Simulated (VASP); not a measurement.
Here is a VASP 6.6.1 calculation.

Contents of INCAR:

```
SYSTEM = LaH3
PREC     = Accurate       ! precision mode
ENCUT    = 500            ! plane-wave cutoff, eV
EDIFF    = 1E-6           ! SCF threshold, eV
ISMEAR   = -1             ! smearing method
SIGMA    = 0.05           ! smearing width, eV
LREAL    = .False.        ! projectors in reciprocal space
LASPH    = .True.         ! aspherical terms in the spheres
NELM     = 200            ! most SCF steps
ALGO     = Normal         ! electronic algorithm
ISIF     = 2              ! what is computed and relaxed
LWAVE    = .False.        ! write WAVECAR
LCHARG   = .False.        ! write CHGCAR
GGA      = PS             ! functional
NBANDS   = 15             ! bands
GGA_COMPAT= .False.      
LMAXMIX  = 6              ! l up to which the mixer works
```

Contents of KPOINTS:

```
regular mesh
0
Gamma
  15 15 15
  0 0 0
```

File POSCAR:

```
LaH3
1.0
    0.0000000000      2.7362473824      2.7362473824
    2.7362473824      0.0000000000      2.7362473824
    2.7362473824      2.7362473824      0.0000000000
La H
1 3
Direct
    0.0000000000      0.0000000000      0.0000000000
    0.5000000000      0.5000000000      0.5000000000
    0.2500000000      0.2500000000      0.2500000000
    0.7500000000      0.7500000000      0.7500000000
```

Potentials or basis: VASP PAW PBE potentials, release 64 (La, H).

Command:

```sh
$ cat potpaw_PBE.64/La/POTCAR potpaw_PBE.64/H/POTCAR > POTCAR
$ mpirun -np 1 vasp_std > vasp.out
```

Problem. Predict the band gap on the k mesh.

Solution. Zero (bands 7 and 8 overlap by 0.17 eV).

Problem. What does it give for the pressure?

Solution. 1.1 GPa.

Caveat: the PAW data sets were made with another functional, which shifts forces and pressure a little; spin-orbit coupling is left out, which moves the levels of the heavy elements.

Time and hardware: the PBEsol single point behind this (4 atoms in its input) took 66 s of wall time on one MPI rank of Intel Xeon (Emerald Rapids). The host was shared with other jobs.
